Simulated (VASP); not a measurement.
GaN, 2 atoms in the cell. The structure is cubic, space group F-43m (No. 216). Conventional cell: a = 4.548 Å, b = 4.548 Å, c = 4.548 Å, α = 90.00°, β = 90.00°, γ = 90.00°. Ga (site symmetry -43m) has 4 N at 1.97 Å within 2.6 Å. N (site symmetry -43m) has 4 Ga at 1.97 Å within 2.6 Å. 

- Program: VASP 6.6.1
- Task: single point
- Functional: PBE
- Potentials or basis: VASP PAW PBE potentials, release 64 (Ga_d, N)
- Cutoff: 600 eV
- k mesh: 10 × 10 × 10
- Occupations: gaussian, width 0.02 eV
- Spin: no spin polarisation
- Dipole correction: no
- Further INCAR settings: ALGO = Normal; EDIFF = 1e-06; NBANDS = 16

Potentials or basis: VASP PAW PBE potentials, release 64 (Ga_d, N).

The run is started by

```console
$ cat potpaw_PBE.64/Ga_d/POTCAR potpaw_PBE.64/N/POTCAR > POTCAR
$ mpirun -np 1 vasp_std > vasp.out
```

Hardware: 1 thread of Intel Xeon 8481C (shared host).

Question: How long does it take, and how much memory?

Answer: Wall time 20 s on 1 thread of Intel Xeon 8481C, on a shared host, peak memory 0.17 GiB. Counts: scf iterations 13, k points 47.
